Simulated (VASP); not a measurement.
# HC2 in VASP: relaxation of the atoms with LDA

Aim: the relaxation of the atoms of HC2 with LDA.

Program: VASP 6.6.1. These are calculated values, not measurements. Logs are shortened: lines on timing, memory, paths and dates and some standing lists are left out, and cuts for length are marked.

## 1. The cell of the first run

The cell holds a slab with vacuum, 30 atoms: a = 5.049 Å, b = 5.049 Å, c = 16.836 Å, α = 90.00°, β = 90.00°, γ = 90.00°.

## 2. Relaxation of the atoms, LDA

Contents of INCAR:

```
SYSTEM = HC2
ALGO = Normal
EDIFF = 1E-7
EDIFFG = -0.08
ENCUT = 520
GGA = CA
GGA_COMPAT = .False.
IBRION = 2
ISIF = 2
ISMEAR = -1
LASPH = .True.
LCHARG = .False.
LREAL = .False.
LWAVE = .False.
NELM = 120
NELMDL = -8
NELMIN = 4
NSW = 45
PREC = Accurate
SIGMA = 0.02
```

Contents of KPOINTS:

```
k-points
0
Gamma
  2 2 1
  0 0 0
```

Contents of POSCAR:

```
HC2
1.0
    5.0487420000      0.0000000000      0.0000000000
    0.0000000000      5.0487420000      0.0000000000
    0.0000000000      0.0000000000     16.8355610000
H C
10 20
Selective dynamics
Direct
    0.4277868000      0.0000000000      0.0593981000  F F F
    0.0722132000      0.0000000000      0.0593981000  F F F
    0.9277868000      0.0000000000      0.0593981000  F F F
    0.5722132000      0.0000000000      0.0593981000  F F F
    0.4277868000      0.5000000000      0.0593981000  F F F
    0.0722132000      0.5000000000      0.0593981000  F F F
    0.9277868000      0.5000000000      0.0593981000  F F F
    0.5722132000      0.5000000000      0.0593981000  F F F
    0.2500000000      0.4791182000      0.3466211000  T T T
    0.7500000000      0.4791182000      0.3466211000  T T T
    0.2500000000      0.0000000000      0.0970980000  F F F
    0.7500000000      0.0000000000      0.0970980000  F F F
    0.2500000000      0.5000000000      0.0970980000  F F F
    0.7500000000      0.5000000000      0.0970980000  F F F
    0.2500000000      0.2500000000      0.1501108000  F F F
    0.7500000000      0.2500000000      0.1501108000  F F F
    0.2500000000      0.7500000000      0.1501108000  F F F
    0.7500000000      0.7500000000      0.1501108000  F F F
    0.0000000000      0.2500000000      0.2031236000  T T T
    0.5000000000      0.2500000000      0.2031236000  T T T
    0.0000000000      0.7500000000      0.2031236000  T T T
    0.5000000000      0.7500000000      0.2031236000  T T T
    0.0000000000      0.0000000000      0.2561364000  T T T
    0.5000000000      0.0000000000      0.2561364000  T T T
    0.0000000000      0.5000000000      0.2561364000  T T T
    0.5000000000      0.5000000000      0.2561364000  T T T
    0.2500000000      0.0969069000      0.3067733000  T T T
    0.7500000000      0.0969069000      0.3067733000  T T T
    0.2500000000      0.4030931000      0.2853900000  T T T
    0.7500000000      0.4030931000      0.2853900000  T T T
```

Potentials or basis: VASP PAW LDA potentials, release 64 (H, C).

Command:

```sh
> cat potpaw_LDA.64/H/POTCAR potpaw_LDA.64/C/POTCAR > POTCAR
> mpirun -np 1 vasp_std > vasp.out
```

OUTCAR:

```text
SYSTEM = HC2
   EDIFF = 1E-7
   EDIFFG = -0.08
   ENCUT = 520
   GGA = CA
   IBRION = 2
   ISIF = 2
   ISMEAR = -1
   LASPH = .True.
   LREAL = .False.
   NELM = 120
   NELMDL = -8
   NELMIN = 4
   NSW = 45
   PREC = Accurate

 ion  position               nearest neighbor table
   1  0.428  0.000  0.059-   4 0.73  11 1.10
   2  0.072  0.000  0.059-   3 0.73  11 1.10
   3  0.928  0.000  0.059-   2 0.73  12 1.10
   4  0.572  0.000  0.059-   1 0.73  12 1.10
   5  0.428  0.500  0.059-   8 0.73  13 1.10
   6  0.072  0.500  0.059-   7 0.73  13 1.10
   7  0.928  0.500  0.059-   6 0.73  14 1.10
   8  0.572  0.500  0.059-   5 0.73  14 1.10
   9  0.250  0.479  0.347-  29 1.10
  10  0.750  0.479  0.347-  30 1.10
  11  0.250  0.000  0.097-   1 1.10   2 1.10  15 1.55  17 1.55
  12  0.750  0.000  0.097-   3 1.10   4 1.10  16 1.55  18 1.55
  13  0.250  0.500  0.097-   5 1.10   6 1.10  15 1.55  17 1.55
  14  0.750  0.500  0.097-   7 1.10   8 1.10  16 1.55  18 1.55
  15  0.250  0.250  0.150-  11 1.55  13 1.55  19 1.55  20 1.55
  16  0.750  0.250  0.150-  12 1.55  14 1.55  19 1.55  20 1.55
  17  0.250  0.750  0.150-  11 1.55  13 1.55  21 1.55  22 1.55
  18  0.750  0.750  0.150-  12 1.55  14 1.55  21 1.55  22 1.55
  19  0.000  0.250  0.203-  15 1.55  16 1.55  23 1.55  25 1.55  29 2.03  30 2.03
  20  0.500  0.250  0.203-  15 1.55  16 1.55  24 1.55  26 1.55  29 2.03  30 2.03
  21  0.000  0.750  0.203-  17 1.55  18 1.55  23 1.55  25 1.55
  22  0.500  0.750  0.203-  17 1.55  18 1.55  24 1.55  26 1.55
  23  0.000  0.000  0.256-  19 1.55  21 1.55  27 1.60  28 1.60
  24  0.500  0.000  0.256-  20 1.55  22 1.55  27 1.60  28 1.60
  25  0.000  0.500  0.256-  29 1.44  30 1.44  19 1.55  21 1.55
  26  0.500  0.500  0.256-  29 1.44  30 1.44  20 1.55  22 1.55
  27  0.250  0.097  0.307-  29 1.59  24 1.60  23 1.60
  28  0.750  0.097  0.307-  30 1.59  24 1.60  23 1.60
  29  0.250  0.403  0.285-   9 1.10  25 1.44  26 1.44  27 1.59  20 2.03  19 2.03
  30  0.750  0.403  0.285-  10 1.10  25 1.44  26 1.44  28 1.59  20 2.03  19 2.03

  LATTYP: Found a simple tetragonal cell.
 ALAT       =     5.0487420000
 C/A-ratio  =     3.3346051353

  Lattice vectors:

 A1 = (   5.0487420000,   0.0000000000,   0.0000000000)
 A2 = (   0.0000000000,   5.0487420000,   0.0000000000)
 A3 = (   0.0000000000,   0.0000000000,  16.8355610000)

Analysis of symmetry for initial positions (statically):
=====================================================================
 Subroutine PRICEL returns following result:

  LATTYP: Found a simple orthorhombic cell.
 ALAT       =     2.5243710000
 B/A-ratio  =     2.0000000000
 C/A-ratio  =     6.6692102706
[... 12 lines left out ...]
 Subroutine GETGRP returns: Found  2 space group operations
 (whereof  2 operations were pure point group operations)
 out of a pool of 16 trial point group operations.

The static configuration has the point symmetry C_1h.

Analysis of symmetry for dynamics (positions and initial velocities):
=====================================================================
 Subroutine PRICEL returns following result:

  LATTYP: Found a simple orthorhombic cell.
 ALAT       =     2.5243710000
 B/A-ratio  =     2.0000000000
 C/A-ratio  =     6.6692102706
[... 12 lines left out ...]
 Subroutine GETGRP returns: Found  2 space group operations
 (whereof  2 operations were pure point group operations)
 out of a pool of 16 trial point group operations.

The dynamic configuration has the point symmetry C_1h.

Analysis of constrained symmetry for selective dynamics:
=====================================================================
 Subroutine PRICEL returns following result:

  LATTYP: Found a simple orthorhombic cell.
 ALAT       =     2.5243710000
 B/A-ratio  =     2.0000000000
 C/A-ratio  =     6.6692102706
[... 12 lines left out ...]
 Subroutine GETGRP returns: Found  2 space group operations
 (whereof  2 operations were pure point group operations)
 out of a pool of 16 trial point group operations.

The constrained configuration has the point symmetry C_1h.

 Subroutine INISYM returns: Found  2 space group operations
 (whereof  2 operations are pure point group operations),
 and found     2 'primitive' translations

----------------------------------------------------------------------------------------

                                     Primitive cell

  volume of cell :     214.5675

[... 41 lines left out ...]
                15          29

----------------------------------------------------------------------------------------

 KPOINTS: k-points

Automatic generation of k-mesh.
 Grid dimensions read from file:
 generate k-points for:    2    2    1

 Generating k-lattice:

  Cartesian coordinates                     Fractional coordinates (reciprocal lattice)
     0.099034571  0.000000000  0.000000000     0.500000000  0.000000000  0.000000000
     0.000000000  0.099034571  0.000000000     0.000000000  0.500000000  0.000000000
     0.000000000  0.000000000  0.059398080     0.000000000  0.000000000  1.000000000

  Length of vectors
     0.099034571  0.099034571  0.059398080

  Shift w.r.t. Gamma in fractional coordinates (k-lattice)
     0.000000000  0.000000000  0.000000000

 Subroutine IBZKPT returns following result:
 ===========================================

 Found      4 irreducible k-points:

 Following reciprocal coordinates:
            Coordinates               Weight
  0.000000  0.000000  0.000000      1.000000
  0.500000  0.000000  0.000000      1.000000
  0.000000  0.500000  0.000000      1.000000
  0.500000  0.500000  0.000000      1.000000
   k-points           NKPTS =      4   k-points in BZ     NKDIM =      4   number of bands    NBANDS=     61
   number of dos      NEDOS =    301   number of ions     NIONS =     30
   total plane-waves  NPLWV = 201600
   dimension x,y,z NGX =    40 NGY =   40 NGZ =  126
   dimension x,y,z NGXF=    80 NGYF=   80 NGZF=  252
   ions per type =              10  20
   NGX,Y,Z   is equivalent  to a cutoff of  13.17, 13.17, 12.44 a.u.
   NGXF,Y,Z  is equivalent  to a cutoff of  26.34, 26.34, 24.88 a.u.
 SYSTEM =  HC2
   PREC   = accura    normal or accurate (medium, high low for compatibility)
   ISTART =      0    job   : 0-new  1-cont  2-samecut
   ICHARG =      2    charge: 1-file 2-atom 10-const
   ISPIN  =      1    spin polarized calculation?
   LNONCOLLINEAR =      F non collinear calculations
   LSORBIT =      F    spin-orbit coupling
   LASPH  =      T    aspherical Exc in radial PAW
   ENCUT  =  520.0 eV  38.22 Ry    6.18 a.u.   9.39  9.39 31.30*2*pi/ulx,y,z
   NELM   =    120;   NELMIN=  4; NELMDL= -8     # of ELM steps
   EDIFF  = 0.1E-06   stopping-criterion for ELM
   LREAL  =      F    real-space projection
   EDIFFG = -.8E-01   stopping-criterion for IOM
   NSW    =     45    number of steps for IOM
   IBRION =      2    ionic relax: 0-MD 1-quasi-New 2-CG
   NFREE  =      1    steps in history (QN), initial steepest desc. (CG)
   ISIF   =      2    stress and relaxation
   ISYM   =      2    0-nonsym 1-usesym 2-fastsym
   POTIM  = 0.5000    time-step for ionic-motion
   TEBEG  =    0.0;   TEEND  =   0.0 temperature during run
   PSTRESS=    0.0 pullay stress
   NELECT =      90.0000    total number of electrons
   NUPDOWN=      -1.0000    fix difference up-down
   EMIN   =  10.00;   EMAX   =-10.00  energy-range for DOS
   EFERMI =   0.00;   METHOD = LEGACY
   ISMEAR =    -1;   SIGMA  =   0.02  broadening in eV -4-tet -1-fermi 0-gaus
   EFERMI_NEDOS =   21; number of points for ismear=-14 and -15
   IALGO  =     38    algorithm
   IMIX   =      4    mixing-type and parameters
     AMIX     =   0.40;   BMIX     =  1.00
     AMIX_MAG =   1.60;   BMIX_MAG =  1.00
  volume/ion in A,a.u.               =      14.30        96.53
  Fermi-wavevector in a.u.,A,eV,Ry     =   0.972652  1.838047 12.871830  0.946053
  Thomas-Fermi vector in A             =   2.102968
   LORBIT       =      0    0 simple, 1 ext, 2 COOP (PROOUT), +10 PAW based schemes
   GGA     = CA    functional components
   LHFCALC =     F    Hartree Fock is set to
   AEXX    =    0.0000 exact exchange contribution
   IVDW    =     0    specifies the selected vdW correction
   LEPSILON=     F    determine dielectric tensor
   LRPA    =     F    only Hartree local field effects (RPA)
 conjugate gradient relaxation of ions
 non-spin polarized calculation
  energy-cutoff  :      520.00
  volume of cell :      429.14
 maximum number of plane-waves:     11574
 NGX is ok and might be reduce to    40

--------------------------------------- Ionic step        1  -------------------------------------------

 number of electron      90.0000007 magnetization

 Free energy of the ion-electron system (eV)
  ---------------------------------------------------
  ext. energy  EPLUGINS =         0.00000000
  ---------------------------------------------------
  free energy    TOTEN  =      -213.31373222 eV

  energy without entropy =     -213.27710024  energy(sigma->0) =     -213.29541623

------------------------ aborting loop because EDIFF is reached ----------------------------------------

  FORCE on cell =-STRESS in cart. coord.  units (eV):
  Direction    XX          YY          ZZ          XY          YZ          ZX
  --------------------------------------------------------------------------------------
  -------------------------------------------------------------------------------------
  Total       73.9828840    -14.5294908      4.6316822      0.0000000      3.8462887      0.0000000
  in kB      276.2154014    -54.2459135     17.2924046      0.0000000     14.3601346      0.0000000
  external PRESSURE =      79.7539642 kB  Pullay stress =       0.0000000 kB
[... 173 lines left out ...]
  FREE ENERGIE OF THE ION-ELECTRON SYSTEM (eV)
  ---------------------------------------------------
  free  energy   TOTEN  =      -217.0864016252 eV

  energy  without entropy=     -217.0558074632  energy(sigma->0) =     -217.07110454

[... ionic steps 4 to 16 ...]

--------------------------------------- Ionic step       17  -------------------------------------------

 number of electron      90.0000009 magnetization

------------------------ aborting loop because EDIFF is reached ----------------------------------------
[... 123 lines left out ...]
--------------------------------------- Ionic step       19  -------------------------------------------

 number of electron      90.0000009 magnetization

 Free energy of the ion-electron system (eV)
  ---------------------------------------------------
  ext. energy  EPLUGINS =         0.00000000
  ---------------------------------------------------
  free energy    TOTEN  =      -218.79843103 eV

  energy without entropy =     -218.76577565  energy(sigma->0) =     -218.78210334

 E-fermi :   0.8850     XC(G=0):  -5.2083

 val. band max:        0.8838482745   @ k =   0.5000   0.0000   0.0000
 cond. band min:       0.8951124532   @ k =   0.0000   0.5000   0.0000
 fundamental gap:      0.0112641787
 Fermi energy:         0.8850443350

 k-point     1 :       0.0000    0.0000    0.0000
  band No.  band energies     occupation
      1     -20.8134      2.00000
      2     -18.4624      2.00000
      3     -16.5853      2.00000
      4     -16.2291      2.00000
      5     -16.1448      2.00000
      6     -16.0951      2.00000
[... 229 lines left out ...]
     56       6.3152      0.00000
     57       6.7645      0.00000
 [bands above 57 left out]

------------------------ aborting loop because EDIFF is reached ----------------------------------------

  FORCE on cell =-STRESS in cart. coord.  units (eV):
  Direction    XX          YY          ZZ          XY          YZ          ZX
  --------------------------------------------------------------------------------------
  -------------------------------------------------------------------------------------
  Total       64.0578299    -14.0872376     -6.3108223      0.0000000     -0.5470445      0.0000000
  in kB      239.1601712    -52.5947594    -23.5614810      0.0000000     -2.0423929      0.0000000
  external PRESSURE =      54.3346436 kB  Pullay stress =       0.0000000 kB
[... 45 lines left out ...]
  FREE ENERGIE OF THE ION-ELECTRON SYSTEM (eV)
  ---------------------------------------------------
  free  energy   TOTEN  =      -218.7984310282 eV

  energy  without entropy=     -218.7657756487  energy(sigma->0) =     -218.78210334

 reached required accuracy - stopping structural energy minimisation
```

Run time: 72 min. Hardware: 1 thread of Intel Xeon 6975P-C (Granite Rapids), shared host; peak memory 0.39 GiB.

Results:

* Free energy: -218.7984 eV
* Energy gained by relaxing: 182.8 meV/atom
* Ionic steps: 19
* Band gap on the k mesh: zero (bands 45 and 46 overlap by 0.02 eV)

Step by step:
| step | energy change (eV) | largest force on free atoms (eV/Å) | pressure (GPa) |
| --- | --- | --- | --- |
| 1 | 0.0000 | 10.2126 | 7.98 |
| 2 | 14.2611 | 56.2929 | 15.51 |
| 3 | -3.7727 | 6.9012 | 8.13 |
| 4 | -3.0930 | 5.6540 | 8.32 |
| 5 | -4.9696 | 1.9679 | 7.60 |
| 6 | -5.2708 | 1.5590 | 6.86 |
| 7 | -5.2832 | 1.0455 | 6.96 |
| 8 | -5.3966 | 0.8124 | 6.61 |
| 9 | -5.4008 | 0.7261 | 6.66 |
| 10 | -5.4385 | 0.7643 | 6.18 |
| 11 | -5.4400 | 0.5911 | 6.26 |
| 12 | -5.4642 | 0.3809 | 5.79 |
| 13 | -5.4644 | 0.3501 | 5.82 |
| 14 | -5.4776 | 0.1559 | 5.64 |
| 15 | -5.4805 | 0.2208 | 5.51 |
| 16 | -5.4817 | 0.3445 | 5.38 |
| 17 | -5.4838 | 0.1000 | 5.44 |
| 18 | -5.4846 | 0.0907 | 5.43 |
| 19 | -5.4847 | 0.0669 | 5.43 |

Final structure:
```
H C
1.0
     5.04874    0.00000    0.00000
     0.00000    5.04874    0.00000
     0.00000    0.00000   16.83556
H C
10 20
Cartesian
  2.1598 0.0000 1.0000
  0.3646 0.0000 1.0000
  4.6842 0.0000 1.0000
  2.8890 0.0000 1.0000
  2.1598 2.5244 1.0000
  0.3646 2.5244 1.0000
  4.6842 2.5244 1.0000
  2.8890 2.5244 1.0000
  1.2622 2.5002 6.1189
  3.7866 2.5002 6.1189
  1.2622 0.0000 1.6347
  3.7866 0.0000 1.6347
  1.2622 2.5244 1.6347
  3.7866 2.5244 1.6347
  1.2622 1.2622 2.5272
  3.7866 1.2622 2.5272
  1.2622 3.7866 2.5272
  3.7866 3.7866 2.5272
  0.0000 1.2832 3.3333
  2.5244 1.2832 3.3333
  0.0000 3.7826 3.4818
  2.5244 3.7826 3.4818
  0.0000 0.0513 4.3400
  2.5244 0.0513 4.3400
  0.0000 2.4440 4.3038
  2.5244 2.4440 4.3038
  1.2622 0.4848 5.0079
  3.7866 0.4848 5.0079
  1.2622 2.0675 5.1030
  3.7866 2.0675 5.1030
```

Caveat: the k points lie up to 0.62 Å⁻¹ apart; there is no dipole correction, which matters where the two faces differ.
